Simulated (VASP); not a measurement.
# CuO2 (Fm-3m) in VASP: single point with r2SCAN+U

Aim: the single point of CuO2 with r2SCAN+U.

Program: VASP 6.6.1. These are calculated values, not measurements. Logs are shortened: lines on timing, memory, paths and dates and some standing lists are left out, and cuts for length are marked.

## 1. The cell of the first run

Symmetry: Fm-3m, No. 225, cubic system. The conventional cell has a = 4.853 Å, b = 4.853 Å, c = 4.853 Å, α = 90.00°, β = 90.00°, γ = 90.00°. Within 2.8 Å of Cu (site symmetry m-3m) lie 8 O at 2.10 Å. O (site symmetry -43m) has 4 Cu at 2.10 Å and 6 O at 2.43 Å within 2.8 Å.

## 2. Single point, r2SCAN+U, collinear spin

The input, POSCAR:

```
CuO2
1.0
    0.0000000000      2.4267396455      2.4267396455
    2.4267396455      0.0000000000      2.4267396455
    4.8534792910      4.8534792910      0.0000000000
Cu O
2 4
Direct
    1.0000000000      0.0000000000      0.0000000000
    1.0000000000      0.0000000000      0.5000000000
    0.2500000000      0.2500000000      0.1250000000
    0.7500000000      0.7500000000      0.3750000000
    0.2500000000      0.2500000000      0.6250000000
    0.7500000000      0.7500000000      0.8750000000
```

The input, INCAR.step1:

```
SYSTEM = CuO2
  PREC = Accurate
  ENCUT = 520
  ISMEAR = 0
  SIGMA = 0.1
  LREAL = .FALSE.
  LASPH = .TRUE.
  NELM = 150
  ISPIN = 2
  MAGMOM = 1 -1 0 0 0 0
  LMAXMIX = 4
  LDAU = .TRUE.
  LDAUTYPE = 2
  LDAUL = 2 -1
  LDAUU = 4 0
  LDAUJ = 0 0
  NBANDS = 36
  GGA = PE
  ALGO = Normal
  EDIFF = 1E-4
  LWAVE = .TRUE.
  LCHARG = .FALSE.
  KPAR = 4
```

The input, INCAR.step2:

```
SYSTEM = CuO2
  PREC = Accurate
  ENCUT = 520
  EDIFF = 1E-7
  ISMEAR = 0
  SIGMA = 0.1
  LREAL = .FALSE.
  LASPH = .TRUE.
  NELM = 150
  ALGO = Normal
  ISIF = 2
  LWAVE = .FALSE.
  LCHARG = .TRUE.
  ISPIN = 2
  MAGMOM = 1 -1 0 0 0 0
  LORBIT = 11
  LMAXMIX = 4
  LDAU = .TRUE.
  LDAUTYPE = 2
  LDAUL = 2 -1
  LDAUU = 4 0
  LDAUJ = 0 0
  LDAUPRINT = 1
  METAGGA = R2SCAN
  LMIXTAU = .TRUE.
  LVHAR = .TRUE.
  NBANDS = 36
  ISTART = 1
  KPAR = 4
```

The input, KPOINTS:

```
regular mesh
0
G
  14 14 7
  0 0 0
```

Potentials or basis: VASP PAW PBE potentials, release 64 (Cu, O).

Launch:

```
$ cat potpaw_PBE.64/Cu/POTCAR potpaw_PBE.64/O/POTCAR > POTCAR
$ cp INCAR.step1 INCAR
$ mpirun -np 4 vasp_std > vasp.out
$ cp INCAR.step2 INCAR
$ mpirun -np 4 vasp_std > vasp.out
```

OUTCAR:

```text
SYSTEM = CuO2
   PREC = Accurate
   ENCUT = 520
   EDIFF = 1E-7
   ISMEAR = 0
   LREAL = .FALSE.
   LASPH = .TRUE.
   NELM = 150
   ISIF = 2
   ISPIN = 2
   LORBIT = 11
   METAGGA = R2SCAN
   ISTART = 1

 ion  position               nearest neighbor table
   1  0.000  0.000  0.000-   6 2.10   6 2.10   3 2.10   4 2.10   5 2.10   6 2.10   3 2.10   3 2.10

   2  0.000  0.000  0.500-   4 2.10   4 2.10   3 2.10   4 2.10   5 2.10   6 2.10   5 2.10   5 2.10

   3  0.250  0.250  0.125-   1 2.10   1 2.10   1 2.10   2 2.10
   4  0.750  0.750  0.375-   1 2.10   2 2.10   2 2.10   2 2.10
   5  0.250  0.250  0.625-   2 2.10   2 2.10   1 2.10   2 2.10
   6  0.750  0.750  0.875-   1 2.10   2 2.10   1 2.10   1 2.10

  LATTYP: Found a trigonal (rhomboedric) cell.
 ALAT       =     5.9442738701
 COS(alpha) =     0.8333333333

  Lattice vectors:

 A1 = (   4.8534792910,   2.4267396455,  -2.4267396455)
 A2 = (   2.4267396455,   2.4267396455,  -4.8534792910)
 A3 = (   2.4267396455,   4.8534792910,  -2.4267396455)

Analysis of symmetry for initial positions (statically):
=====================================================================
 Subroutine PRICEL returns following result:

  LATTYP: Found a face centered cubic cell.
 ALAT       =     4.8534792910
[... 12 lines left out ...]
 Subroutine GETGRP returns: Found 12 space group operations
 (whereof 12 operations were pure point group operations)
 out of a pool of 12 trial point group operations.

The static configuration has the point symmetry D_3d.

Analysis of symmetry for dynamics (positions and initial velocities):
=====================================================================
 Subroutine PRICEL returns following result:

  LATTYP: Found a face centered cubic cell.
 ALAT       =     4.8534792910
[... 12 lines left out ...]
 Subroutine GETGRP returns: Found 12 space group operations
 (whereof 12 operations were pure point group operations)
 out of a pool of 12 trial point group operations.

The dynamic configuration has the point symmetry D_3d.

Analysis of structural, dynamic, and magnetic symmetry:
=====================================================================
 Subroutine PRICEL returns following result:

  LATTYP: Found a face centered cubic cell.
 ALAT       =     4.8534792910
[... 12 lines left out ...]
 Subroutine GETGRP returns: Found 12 space group operations
 (whereof 12 operations were pure point group operations)
 out of a pool of 12 trial point group operations.

The overall configuration has the point symmetry D_3d.

 Subroutine INISYM returns: Found 12 space group operations
 (whereof 12 operations are pure point group operations),
 and found     2 'primitive' translations

----------------------------------------------------------------------------------------

                                     Primitive cell

  volume of cell :      28.5825

  direct lattice vectors                    reciprocal lattice vectors
     0.000000000  2.426739646  2.426739646    -0.206037760  0.206037760  0.206037760
     2.426739646  0.000000000  2.426739646     0.206037760 -0.206037760  0.206037760
     2.426739646  2.426739646  0.000000000     0.206037760  0.206037760 -0.206037760

  length of vectors
     3.431928119  3.431928119  3.431928119     0.356867868  0.356867868  0.356867868

  position of ions in fractional coordinates (direct lattice)
     0.000000000  0.000000000  0.000000000
     0.250000000  0.250000000  0.250000000
     0.750000000  0.750000000  0.750000000

  ion indices of the primitive-cell ions
   primitive index   ion index
                 1           1
                 2           3
                 3           6

----------------------------------------------------------------------------------------

 KPOINTS: regular mesh

Automatic generation of k-mesh.
 Grid dimensions read from file:
 generate k-points for:   14   14    7

 Generating k-lattice:

[... 118 lines left out ...]
  volume of cell :       57.16
 maximum number of plane-waves:      1560
 NGX is ok and might be reduce to    28

 number of electron      45.9999993 magnetization      -0.0000000

atom =   1  type =  1  l = 2

 onsite density matrix

spin component  1

  0.9816  0.0141 -0.0005  0.0141 -0.0000
  0.0141  0.9816 -0.0002 -0.0141  0.0004
 -0.0005 -0.0002  0.9743 -0.0002 -0.0000
  0.0141 -0.0141 -0.0002  0.9816 -0.0004
 -0.0000  0.0004 -0.0000 -0.0004  0.9743

spin component  2

  0.7504 -0.0521  0.0094 -0.0521 -0.0000
 -0.0521  0.7504  0.0047  0.0521 -0.0082
  0.0094  0.0047  0.9722  0.0047 -0.0000
 -0.0521  0.0521  0.0047  0.7504  0.0082
 -0.0000 -0.0082 -0.0000  0.0082  0.9722

 occupancies and eigenvectors

  o =  0.6978  v =  0.0000  0.0000  0.0000  0.0000  0.0000 -0.3603  0.4537  0.0186 -0.8140  0.0378      0.0000  0.0000  0.0000  0.0000  0.0000  0.0000  0.0000  0.0000  0.0000  0.0000
  o =  0.6978  v =  0.0000  0.0000  0.0000  0.0000  0.0000 -0.7319 -0.6780  0.0378 -0.0540 -0.0186      0.0000  0.0000  0.0000  0.0000  0.0000  0.0000  0.0000  0.0000  0.0000  0.0000
  o =  0.8546  v =  0.0000  0.0000  0.0000  0.0000  0.0000  0.5774 -0.5774 -0.0000 -0.5774 -0.0000      0.0000  0.0000  0.0000  0.0000  0.0000  0.0000  0.0000  0.0000  0.0000  0.0000
  o =  0.9534  v =  0.5774 -0.5774 -0.0000 -0.5774  0.0000  0.0000  0.0000  0.0000  0.0000  0.0000      0.0000  0.0000  0.0000  0.0000  0.0000  0.0000  0.0000  0.0000  0.0000  0.0000
  o =  0.9727  v =  0.0000  0.0000  0.0000  0.0000  0.0000 -0.0344 -0.0172 -0.9991 -0.0172 -0.0000      0.0000  0.0000  0.0000  0.0000  0.0000  0.0000  0.0000  0.0000  0.0000  0.0000
  o =  0.9727  v =  0.0000  0.0000  0.0000  0.0000  0.0000  0.0000 -0.0298 -0.0000  0.0298  0.9991      0.0000  0.0000  0.0000  0.0000  0.0000  0.0000  0.0000  0.0000  0.0000  0.0000
  o =  0.9743  v =  0.0045 -0.0160  0.2090  0.0205  0.9776  0.0000  0.0000  0.0000  0.0000  0.0000      0.0000  0.0000  0.0000  0.0000  0.0000  0.0000  0.0000  0.0000  0.0000  0.0000
  o =  0.9743  v =  0.0211  0.0145  0.9776  0.0066 -0.2090  0.0000  0.0000  0.0000  0.0000  0.0000      0.0000  0.0000  0.0000  0.0000  0.0000  0.0000  0.0000  0.0000  0.0000  0.0000
  o =  0.9958  v = -0.6724  0.0646  0.0218 -0.7369  0.0150  0.0000  0.0000  0.0000  0.0000  0.0000      0.0000  0.0000  0.0000  0.0000  0.0000  0.0000  0.0000  0.0000  0.0000  0.0000
  o =  0.9958  v =  0.4628  0.8137 -0.0150 -0.3509  0.0218  0.0000  0.0000  0.0000  0.0000  0.0000      0.0000  0.0000  0.0000  0.0000  0.0000  0.0000  0.0000  0.0000  0.0000  0.0000

atom =   2  type =  1  l = 2

 onsite density matrix

spin component  1

  0.7504 -0.0521  0.0094 -0.0521 -0.0000
 -0.0521  0.7504  0.0047  0.0521 -0.0082
  0.0094  0.0047  0.9722  0.0047  0.0000
 -0.0521  0.0521  0.0047  0.7504  0.0082
 -0.0000 -0.0082  0.0000  0.0082  0.9722

spin component  2

  0.9816  0.0141 -0.0005  0.0141  0.0000
  0.0141  0.9816 -0.0002 -0.0141  0.0004
 -0.0005 -0.0002  0.9743 -0.0002 -0.0000
  0.0141 -0.0141 -0.0002  0.9816 -0.0004
  0.0000  0.0004 -0.0000 -0.0004  0.9743

 occupancies and eigenvectors

  o =  0.6978  v = -0.5396  0.2601  0.0278 -0.7997  0.0316  0.0000  0.0000  0.0000  0.0000  0.0000      0.0000  0.0000  0.0000  0.0000  0.0000  0.0000  0.0000  0.0000  0.0000  0.0000
  o =  0.6978  v =  0.6118  0.7732 -0.0316 -0.1614  0.0278  0.0000  0.0000  0.0000  0.0000  0.0000      0.0000  0.0000  0.0000  0.0000  0.0000  0.0000  0.0000  0.0000  0.0000  0.0000
  o =  0.8546  v = -0.5774  0.5774  0.0000  0.5774  0.0000  0.0000  0.0000  0.0000  0.0000  0.0000      0.0000  0.0000  0.0000  0.0000  0.0000  0.0000  0.0000  0.0000  0.0000  0.0000
  o =  0.9534  v =  0.0000  0.0000  0.0000  0.0000  0.0000  0.5774 -0.5774 -0.0000 -0.5774 -0.0000      0.0000  0.0000  0.0000  0.0000  0.0000  0.0000  0.0000  0.0000  0.0000  0.0000
  o =  0.9727  v =  0.0344  0.0172  0.9991  0.0172  0.0000  0.0000  0.0000  0.0000  0.0000  0.0000      0.0000  0.0000  0.0000  0.0000  0.0000  0.0000  0.0000  0.0000  0.0000  0.0000
  o =  0.9727  v =  0.0000 -0.0298 -0.0000  0.0298  0.9991  0.0000  0.0000  0.0000  0.0000  0.0000      0.0000  0.0000  0.0000  0.0000  0.0000  0.0000  0.0000  0.0000  0.0000  0.0000
  o =  0.9743  v =  0.0000  0.0000  0.0000  0.0000  0.0000  0.0000 -0.0187  0.0008  0.0187  0.9997      0.0000  0.0000  0.0000  0.0000  0.0000  0.0000  0.0000  0.0000  0.0000  0.0000
  o =  0.9743  v =  0.0000  0.0000  0.0000  0.0000  0.0000  0.0216  0.0108  0.9997  0.0108 -0.0008      0.0000  0.0000  0.0000  0.0000  0.0000  0.0000  0.0000  0.0000  0.0000  0.0000
  o =  0.9958  v =  0.0000  0.0000  0.0000  0.0000  0.0000 -0.2072  0.5801  0.0067 -0.7873  0.0256      0.0000  0.0000  0.0000  0.0000  0.0000  0.0000  0.0000  0.0000  0.0000  0.0000
  o =  0.9958  v =  0.0000  0.0000  0.0000  0.0000  0.0000  0.7895  0.5742 -0.0256  0.2153  0.0067      0.0000  0.0000  0.0000  0.0000  0.0000  0.0000  0.0000  0.0000  0.0000  0.0000

 number of electron      45.9999993 magnetization       0.0000000

 Free energy of the ion-electron system (eV)
  ---------------------------------------------------
  ext. energy  EPLUGINS =         0.00000000
  ---------------------------------------------------
  free energy    TOTEN  =       -41.71313985 eV

  energy without entropy =      -41.68045898  energy(sigma->0) =      -41.69679941

 E-fermi :   3.4616     XC(G=0): -12.5005

 val. band max:        3.4591145751   @ k =  -0.3571   0.1429   0.0000
 cond. band min:       3.4752052981   @ k =  -0.1429   0.4286   0.2857
 fundamental gap:      0.0160907230
 Fermi energy:         3.4615908594

 spin component 1

 k-point     1 :       0.0000    0.0000    0.0000
  band No.  band energies     occupation
      1     -17.1929      1.00000
      2     -15.3034      1.00000
      3     -15.1276      1.00000
      4     -13.0378      1.00000
      5      -3.1867      1.00000
      6      -3.1859      1.00000
[... 1817 lines left out ...]
     34      20.1030      0.00000
     35      20.8398      0.00000

 [... further k-points ...]

 [bands above 35 left out]

------------------------ aborting loop because EDIFF is reached ----------------------------------------

  FORCE on cell =-STRESS in cart. coord.  units (eV):
  Direction    XX          YY          ZZ          XY          YZ          ZX
  --------------------------------------------------------------------------------------
  -------------------------------------------------------------------------------------
  Total       -2.5518829     -2.5518829     -2.5518829      0.4505246     -0.4505246     -0.4505246
  in kB      -71.5223490    -71.5223490    -71.5223490     12.6269802    -12.6269802    -12.6269802
  external PRESSURE =     -71.5223490 kB  Pullay stress =       0.0000000 kB

 VOLUME and BASIS-vectors are now :
 -----------------------------------------------------------------------------
  energy-cutoff  :      520.00
  volume of cell :       57.16
      direct lattice vectors                 reciprocal lattice vectors
     0.000000000  2.426739646  2.426739646    -0.206037760  0.206037760  0.206037760
     2.426739646  0.000000000  2.426739646     0.206037760 -0.206037760  0.206037760
     4.853479291  4.853479291  0.000000000     0.103018880  0.103018880 -0.103018880

 POSITION                                       TOTAL-FORCE (eV/Angst)
 -----------------------------------------------------------------------------------
      0.00000      0.00000      0.00000        -0.000000     -0.000000      0.000000
      2.42674      2.42674      0.00000        -0.000000     -0.000000      0.000000
      1.21337      1.21337      1.21337        -0.202095     -0.202095      0.202095
      3.64011      3.64011      3.64011         0.202095      0.202095     -0.202095
      3.64011      3.64011      1.21337        -0.202095     -0.202095      0.202095
      6.06685      6.06685      3.64011         0.202095      0.202095     -0.202095
 -----------------------------------------------------------------------------------
    total drift:                                0.000000      0.000000      0.000000

  FREE ENERGIE OF THE ION-ELECTRON SYSTEM (eV)
  ---------------------------------------------------
  free  energy   TOTEN  =       -41.7131398457 eV

  energy  without entropy=      -41.6804589826  energy(sigma->0) =      -41.69679941

 total charge

# of ion       s       p       d       tot
------------------------------------------
    1        0.313   0.394   9.070   9.777
    2        0.313   0.394   9.070   9.777
    3        1.613   3.223   0.000   4.837
    4        1.613   3.223   0.000   4.837
    5        1.613   3.223   0.000   4.837
    6        1.613   3.223   0.000   4.837
--------------------------------------------------
tot          7.079  13.681  18.141  38.901

 magnetization (x)

# of ion       s       p       d       tot
------------------------------------------
    1       -0.019  -0.022   0.699   0.658
    2        0.019   0.022  -0.699  -0.658
    3        0.009   0.524   0.000   0.534
    4       -0.009  -0.524   0.000  -0.534
    5       -0.009  -0.524   0.000  -0.534
    6        0.009   0.524   0.000   0.534
--------------------------------------------------
tot          0.000   0.000   0.000   0.000
```

It took 41 min on 4 MPI ranks of Oxide Virtual Turin-like, shared host; peak memory 0.52 GiB.

What came out:

```
Free energy                                           : -41.7131 eV
Pressure                                              : -7.2 GPa
Band gap on the k mesh                                : zero (filled and empty bands overlap)
Net moment                                            : 0.00 μB per cell
Site moments                                          : Cu +0.66, -0.66; O +0.53, -0.53 (each value once) μB
Valence electrons inside the program's atomic spheres : Cu 9.78; O 4.84
```

Levels at points of the mesh, in eV from the Fermi level:
Spin up:
| k point | band 19 | band 20 | band 21 | band 22 | band 23 | band 24 | band 25 | band 26 | band 27 | band 28 |
| --- | --- | --- | --- | --- | --- | --- | --- | --- | --- | --- |
| (0.00, 0.00, 0.00) | -1.31 | -1.31 | -0.84 | -0.55 | -0.55 | -0.28 | 1.01 | 1.01 | 6.58 | 10.76 |
| (0.50, 0.00, 0.00) | -2.72 | -2.48 | -1.66 | -0.78 | -0.10 | 0.35 | 0.79 | 1.49 | 9.44 | 10.76 |
Spin down:
```tsv
k point	band 20	band 21	band 22	band 23	band 24	band 25	band 26	band 27
(0.00, 0.00, 0.00)	-1.31	-0.84	-0.55	-0.55	-0.28	1.01	1.01	6.58
(0.50, 0.00, 0.00)	-2.48	-1.66	-0.78	-0.10	0.35	0.79	1.49	9.44
```

Eigenvalues of the final occupation matrices:
| site | spin | trace | eigenvalues |
| --- | --- | --- | --- |
| site 1 d | 1 | 4.89 | 0.95 0.97 0.97 1.00 1.00 |
| site 1 d | 2 | 4.20 | 0.70 0.70 0.85 0.97 0.97 |
| site 2 d | 1 | 4.20 | 0.70 0.70 0.85 0.97 0.97 |
| site 2 d | 2 | 4.89 | 0.95 0.97 0.97 1.00 1.00 |

Caveat: the cell stands under tension; the PAW data sets were made with another functional, which shifts forces and pressure a little.
